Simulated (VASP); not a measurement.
# Pt in VASP: a series of runs

Pt is run at these levels: r2SCAN; tasks: single point.

Everything below comes from runs of VASP 6.6.1. Logs are shortened: lines on timing, memory, paths and dates and some standing lists are left out, and cuts for length are marked.

### Step 1. The cell of the first run

It takes space group I4/mmm (No. 139, tetragonal). The conventional cell has a = 2.758 Å, b = 2.758 Å, c = 3.964 Å, α = 90.00°, β = 90.00°, γ = 90.00°. Pt (site symmetry 4/mmm) has 12 Pt at 2.76 to 2.78 Å within 3.6 Å.

### Step 2. Single point, r2SCAN (biaxial strain in the a-b plane: -1.0 %)

The input, POSCAR:

```
Pt
1.0
    1.9504092773      1.9504092773      0.0000000000
   -1.9504092773      1.9504092773      0.0000000000
    0.0000000000      0.0000000000      3.9638620869
Pt
2
Direct
    0.0000000000      0.0000000000      0.0000000000
    0.5000000000      0.5000000000      0.5000000000
```

The input, INCAR.step1:

```
  PREC = Accurate
  ENCUT = 520
  ISMEAR = 0
  SIGMA = 0.1
  LREAL = F
  LASPH = T
  NELM = 100
  NBANDS = 17
  GGA = PE
  ALGO = Normal
  EDIFF = 1E-4
  LWAVE = T
  LCHARG = F
```

The input, INCAR.step2:

```
  PREC = Accurate
  ENCUT = 520
  EDIFF = 1E-6
  ISMEAR = 0
  SIGMA = 0.1
  LREAL = F
  LASPH = T
  NELM = 100
  ALGO = Normal
  ISIF = 2
  LWAVE = F
  LCHARG = F
  METAGGA = R2SCAN
  LMIXTAU = T
  NBANDS = 17
  ISTART = 1
```

The input, KPOINTS:

```
Automatic mesh
0
Gamma
  18 18 14
```

Potentials or basis: VASP PAW PBE potentials, release 64 (Pt).

Launch:

```console
cat potpaw_PBE.64/Pt/POTCAR > POTCAR
cp INCAR.step1 INCAR
mpirun -np 1 vasp_std > vasp.out
cp INCAR.step2 INCAR
mpirun -np 1 vasp_std > vasp.out
```

OUTCAR:

```text
PREC = Accurate
   ENCUT = 520
   EDIFF = 1E-6
   ISMEAR = 0
   LREAL = F
   LASPH = T
   NELM = 100
   ISIF = 2
   METAGGA = R2SCAN
   ISTART = 1

 ion  position               nearest neighbor table
   1  0.000  0.000  0.000-   2 2.78   2 2.78   2 2.78   2 2.78   2 2.78   2 2.78   2 2.78   2 2.78

   2  0.500  0.500  0.500-   1 2.78   1 2.78   1 2.78   1 2.78   1 2.78   1 2.78   1 2.78   1 2.78

  LATTYP: Found a simple tetragonal cell.
 ALAT       =     2.7582952521
 C/A-ratio  =     1.4370695392

  Lattice vectors:

 A1 = (   1.9504092773,   1.9504092773,   0.0000000000)
 A2 = (  -1.9504092773,   1.9504092773,   0.0000000000)
 A3 = (   0.0000000000,   0.0000000000,   3.9638620869)

Analysis of symmetry for initial positions (statically):
=====================================================================
 Subroutine PRICEL returns following result:

  LATTYP: Found a body centered tetragonal cell.
 ALAT       =     2.7582952521
 C/A-ratio  =     1.4370695392

  Lattice vectors:

 A1 = (   1.9504092773,   0.0000000000,  -1.9819310435)
 A2 = (  -1.9504092773,   0.0000000000,  -1.9819310434)
 A3 = (   0.0000000000,   1.9504092773,   1.9819310434)

   2 primitive cells build up your supercell.

 Routine SETGRP: Setting up the symmetry group for a
 simple tetragonal supercell.

 Subroutine GETGRP returns: Found 16 space group operations
 (whereof 16 operations were pure point group operations)
 out of a pool of 16 trial point group operations.

The static configuration has the point symmetry D_4h.

Analysis of symmetry for dynamics (positions and initial velocities):
=====================================================================
 Subroutine PRICEL returns following result:

  LATTYP: Found a body centered tetragonal cell.
 ALAT       =     2.7582952521
 C/A-ratio  =     1.4370695392

  Lattice vectors:

 A1 = (   1.9504092773,   0.0000000000,  -1.9819310435)
 A2 = (  -1.9504092773,   0.0000000000,  -1.9819310434)
 A3 = (   0.0000000000,   1.9504092773,   1.9819310434)

   2 primitive cells build up your supercell.

 Routine SETGRP: Setting up the symmetry group for a
 simple tetragonal supercell.

 Subroutine GETGRP returns: Found 16 space group operations
 (whereof 16 operations were pure point group operations)
 out of a pool of 16 trial point group operations.

The dynamic configuration has the point symmetry D_4h.

 Subroutine INISYM returns: Found 16 space group operations
 (whereof 16 operations are pure point group operations),
 and found     2 'primitive' translations

----------------------------------------------------------------------------------------

                                     Primitive cell

  volume of cell :      15.0789

  direct lattice vectors                    reciprocal lattice vectors
     1.950409277  0.000000000 -1.981931043     0.256356451  0.256356451 -0.252279211
    -1.950409277  0.000000000 -1.981931043    -0.256356451  0.256356451 -0.252279211
     0.000000000  1.950409277  1.981931043     0.000000000  0.512712902  0.000000000

  length of vectors
     2.780673841  2.780673841  2.780673841     0.441680948  0.441680948  0.512712902

  position of ions in fractional coordinates (direct lattice)
     0.000000000  0.000000000  0.000000000

  ion indices of the primitive-cell ions
   primitive index   ion index
                 1           1

----------------------------------------------------------------------------------------

 KPOINTS: Automatic mesh

Automatic generation of k-mesh.
 Grid dimensions read from file:
 generate k-points for:   18   18   14

 Generating k-lattice:

  Cartesian coordinates                     Fractional coordinates (reciprocal lattice)
     0.014242025  0.014242025  0.000000000     0.055555556  0.000000000  0.000000000
    -0.014242025  0.014242025  0.000000000     0.000000000  0.055555556  0.000000000
     0.000000000  0.000000000  0.018019944     0.000000000  0.000000000  0.071428571

  Length of vectors
     0.020141265  0.020141265  0.018019944

  Shift w.r.t. Gamma in fractional coordinates (k-lattice)
     0.000000000  0.000000000  0.000000000

 Subroutine IBZKPT returns following result:
 ===========================================

 Found    440 irreducible k-points:

 Following reciprocal coordinates:
            Coordinates               Weight
  0.000000  0.000000  0.000000      1.000000
  0.055556  0.000000  0.000000      4.000000
  0.111111  0.000000  0.000000      4.000000
  0.166667  0.000000  0.000000      4.000000
  0.222222  0.000000  0.000000      4.000000
  0.277778  0.000000  0.000000      4.000000
[... 16 lines left out ...]
  0.277778  0.111111  0.000000      8.000000
  0.333333  0.111111  0.000000      8.000000
 [... further k-points ...]
   k-points           NKPTS =    440   k-points in BZ     NKDIM =    440   number of bands    NBANDS=     17
   number of dos      NEDOS =    301   number of ions     NIONS =      2
   total plane-waves  NPLWV =  17280
   dimension x,y,z NGX =    24 NGY =   24 NGZ =   30
   dimension x,y,z NGXF=    48 NGYF=   48 NGZF=   60
   ions per type =               2
   NGX,Y,Z   is equivalent  to a cutoff of  14.47, 14.47, 12.58 a.u.
   NGXF,Y,Z  is equivalent  to a cutoff of  28.93, 28.93, 25.16 a.u.
 SYSTEM =  unknown system
   PREC   = accura    normal or accurate (medium, high low for compatibility)
   ISTART =      1    job   : 0-new  1-cont  2-samecut
   ICHARG =      0    charge: 1-file 2-atom 10-const
   ISPIN  =      1    spin polarized calculation?
   LNONCOLLINEAR =      F non collinear calculations
   LSORBIT =      F    spin-orbit coupling
   LASPH  =      T    aspherical Exc in radial PAW
   ENCUT  =  520.0 eV  38.22 Ry    6.18 a.u.   5.13  5.13  7.37*2*pi/ulx,y,z
   NELM   =    100;   NELMIN=  2; NELMDL=  0     # of ELM steps
   EDIFF  = 0.1E-05   stopping-criterion for ELM
   LREAL  =      F    real-space projection
   EDIFFG = 0.1E-04   stopping-criterion for IOM
   NSW    =      0    number of steps for IOM
   IBRION =     -1    ionic relax: 0-MD 1-quasi-New 2-CG
   NFREE  =      0    steps in history (QN), initial steepest desc. (CG)
   ISIF   =      2    stress and relaxation
   ISYM   =      2    0-nonsym 1-usesym 2-fastsym
   POTIM  = 0.5000    time-step for ionic-motion
   TEBEG  =    0.0;   TEEND  =   0.0 temperature during run
   PSTRESS=    0.0 pullay stress
   NELECT =      20.0000    total number of electrons
   NUPDOWN=      -1.0000    fix difference up-down
   EMIN   =  10.00;   EMAX   =-10.00  energy-range for DOS
   EFERMI =   0.00;   METHOD = LEGACY
   ISMEAR =     0;   SIGMA  =   0.10  broadening in eV -4-tet -1-fermi 0-gaus
   EFERMI_NEDOS =   21; number of points for ismear=-14 and -15
   IALGO  =     38    algorithm
   IMIX   =      4    mixing-type and parameters
     AMIX     =   0.40;   BMIX     =  1.00
     AMIX_MAG =   1.60;   BMIX_MAG =  1.00
  volume/ion in A,a.u.               =      15.08       101.76
  Fermi-wavevector in a.u.,A,eV,Ry     =   1.427638  2.697845 27.730724  2.038151
  Thomas-Fermi vector in A             =   2.547786
   LORBIT       =      0    0 simple, 1 ext, 2 COOP (PROOUT), +10 PAW based schemes
   METAGGA = R2SCAN    functional components
   LHFCALC =     F    Hartree Fock is set to
   AEXX    =    0.0000 exact exchange contribution
   IVDW    =     0    specifies the selected vdW correction
   LEPSILON=     F    determine dielectric tensor
   LRPA    =     F    only Hartree local field effects (RPA)
 non-spin polarized calculation
 Gauss-broadening in eV      SIGMA  =   0.10
  energy-cutoff  :      520.00
  volume of cell :       30.16
 maximum number of plane-waves:       830
 NGX is ok and might be reduce to    24

 number of electron      20.0000001 magnetization

 Free energy of the ion-electron system (eV)
  ---------------------------------------------------
  ext. energy  EPLUGINS =         0.00000000
  ---------------------------------------------------
  free energy    TOTEN  =      -103.00028406 eV

  energy without entropy =     -102.98227602  energy(sigma->0) =     -102.99128004

 E-fermi :  11.0140     XC(G=0): -14.6362

 val. band max:       11.0102270258   @ k =   0.3333   0.0000   0.4286
 cond. band min:      11.0158218818   @ k =   0.5000   0.1667   0.4286
 fundamental gap:      0.0055948560
 Fermi energy:        11.0139905564

 k-point     1 :       0.0000    0.0000    0.0000
  band No.  band energies     occupation
      1       0.5198      2.00000
      2       3.7005      2.00000
      3       4.1525      2.00000
      4       6.9727      2.00000
      5       7.1668      2.00000
      6       7.1668      2.00000
[... 9 lines left out ...]
     16      26.5039      0.00000
     17      31.3987      0.00000

 k-point     2 :       0.0556    0.0000    0.0000
  band No.  band energies     occupation
      1       0.6076      2.00000
      2       3.7641      2.00000
      3       4.2091      2.00000
      4       7.0186      2.00000
      5       7.1195      2.00000
      6       7.1977      2.00000
[... 9 lines left out ...]
     16      26.6397      0.00000
     17      31.3739      0.00000

 k-point     3 :       0.1111    0.0000    0.0000
  band No.  band energies     occupation
      1       0.8661      2.00000
      2       3.9309      2.00000
      3       4.3928      2.00000
      4       6.9871      2.00000
      5       7.1444      2.00000
      6       7.2897      2.00000
[... 9 lines left out ...]
     16      27.0252      0.00000
     17      30.3823      0.00000

 k-point     4 :       0.1667    0.0000    0.0000
  band No.  band energies     occupation
      1       1.2815      2.00000
      2       4.1498      2.00000
      3       4.7223      2.00000
      4       6.7948      2.00000
      5       7.3094      2.00000
      6       7.4407      2.00000
[... 9 lines left out ...]
     16      27.5927      0.00000
     17      29.2453      0.00000

 k-point     5 :       0.2222    0.0000    0.0000
  band No.  band energies     occupation
      1       1.8303      2.00000
      2       4.3944      2.00000
      3       5.1657      2.00000
      4       6.5764      2.00000
      5       7.4385      2.00000
      6       7.6472      2.00000
[... 9 lines left out ...]
     16      28.1076      0.00000
     17      28.2028      0.00000

 k-point     6 :       0.2778    0.0000    0.0000
  band No.  band energies     occupation
      1       2.4801      2.00000
      2       4.6599      2.00000
      3       5.6401      2.00000
      4       6.3673      2.00000
      5       7.4567      2.00000
      6       7.6770      2.00000
[... 9 lines left out ...]
     16      27.3231      0.00000
     17      28.5431      0.00000

 k-point     7 :       0.3333    0.0000    0.0000
  band No.  band energies     occupation
      1       3.1886      2.00000
      2       4.9300      2.00000
      3       6.0471      2.00000
      4       6.1992      2.00000
      5       7.1240      2.00000
      6       7.3484      2.00000
[... 9 lines left out ...]
     16      28.1742      0.00000
     17      28.7728      0.00000

 k-point     8 :       0.3889    0.0000    0.0000
  band No.  band energies     occupation
      1       3.9020      2.00000
      2       5.1578      2.00000
      3       6.0984      2.00000
      4       6.3159      2.00000
      5       6.6888      2.00000
      6       7.1473      2.00000
[... 9 lines left out ...]
     16      27.1803      0.00000
     17      30.3262      0.00000
[... 203 lines left out ...]
      1       5.1135      2.00000
      2       5.1135      2.00000
      3       6.0782      2.00000
      4       6.0782      2.00000
      5       6.5155      2.00000
      6       6.5155      2.00000
[... 9 lines left out ...]
     16      24.4568      0.00000
     17      29.4741      0.00000

 k-point    20 :       0.1111    0.1111    0.0000
  band No.  band energies     occupation
      1       1.2071      2.00000
      2       4.1949      2.00000
      3       4.5935      2.00000
      4       6.7242      2.00000
      5       7.3437      2.00000
      6       7.5075      2.00000
[... 9 lines left out ...]
     16      27.5520      0.00000
     17      30.4445      0.00000

 k-point    21 :       0.1667    0.1111    0.0000
  band No.  band energies     occupation
      1       1.6137      2.00000
      2       4.4380      2.00000
      3       4.8873      2.00000
      4       6.5050      2.00000
      5       7.5393      2.00000
      6       7.6973      2.00000
[... 9 lines left out ...]
     16      28.1296      0.00000
     17      29.6841      0.00000

 k-point    22 :       0.2222    0.1111    0.0000
  band No.  band energies     occupation
      1       2.1467      2.00000
      2       4.6919      2.00000
      3       5.2943      2.00000
      4       6.2736      2.00000
      5       7.6506      2.00000
      6       7.7777      2.00000
[... 9 lines left out ...]
     16      28.6084      0.00000
     17      28.7414      0.00000

 k-point    23 :       0.2778    0.1111    0.0000
  band No.  band energies     occupation
      1       2.7706      2.00000
      2       4.9656      2.00000
      3       5.6986      2.00000
      4       6.0579      2.00000
      5       7.1908      2.00000
      6       7.5353      2.00000
[... 9 lines left out ...]
     16      27.4424      0.00000
     17      28.9301      0.00000

 k-point    24 :       0.3333    0.1111    0.0000
  band No.  band energies     occupation
      1       3.4427      2.00000
      2       5.2630      2.00000
      3       5.8852      2.00000
      4       5.9579      2.00000
      5       6.6935      2.00000
      6       7.2768      2.00000
[... 9 lines left out ...]
     16      26.6524      0.00000
     17      28.2450      0.00000

 [... further k-points ...]

------------------------ aborting loop because EDIFF is reached ----------------------------------------

  FORCE on cell =-STRESS in cart. coord.  units (eV):
  Direction    XX          YY          ZZ          XY          YZ          ZX
  --------------------------------------------------------------------------------------
  -------------------------------------------------------------------------------------
  Total        0.9879906      0.9879906      0.7036224      0.0000000      0.0000000     -0.0000000
  in kB       52.4884011     52.4884011     37.3809367      0.0000000      0.0000000     -0.0000000
  external PRESSURE =      47.4525796 kB  Pullay stress =       0.0000000 kB

 VOLUME and BASIS-vectors are now :
 -----------------------------------------------------------------------------
  energy-cutoff  :      520.00
  volume of cell :       30.16
      direct lattice vectors                 reciprocal lattice vectors
     1.950409277  1.950409277  0.000000000     0.256356451  0.256356451  0.000000000
    -1.950409277  1.950409277  0.000000000    -0.256356451  0.256356451  0.000000000
     0.000000000  0.000000000  3.963862087     0.000000000  0.000000000  0.252279211

 POSITION                                       TOTAL-FORCE (eV/Angst)
 -----------------------------------------------------------------------------------
      0.00000      0.00000      0.00000         0.000000     -0.000000     -0.000000
      0.00000      1.95041      1.98193        -0.000000      0.000000      0.000000
 -----------------------------------------------------------------------------------
    total drift:                               -0.000000      0.000000     -0.000000

  FREE ENERGIE OF THE ION-ELECTRON SYSTEM (eV)
  ---------------------------------------------------
  free  energy   TOTEN  =      -103.0002840559 eV

  energy  without entropy=     -102.9822760221  energy(sigma->0) =     -102.99128004
```

Wall time 14 min (1 thread of Intel Xeon 8259CL, shared host); peak memory 0.31 GiB.

Results:

```
Free energy            : -103.0003 eV
Pressure               : 4.7 GPa
Band gap on the k mesh : zero (bands 10 and 11 overlap by 1.80 eV)
```

Caveat: the cell differs from its parent crystal (biaxial strain in the a-b plane: -1.0 %); the cell stands under pressure; the PAW data sets were made with another functional, which shifts forces and pressure a little; spin-orbit coupling is left out, which moves the levels of the heavy elements.

(Continued in part 2 of 2.)
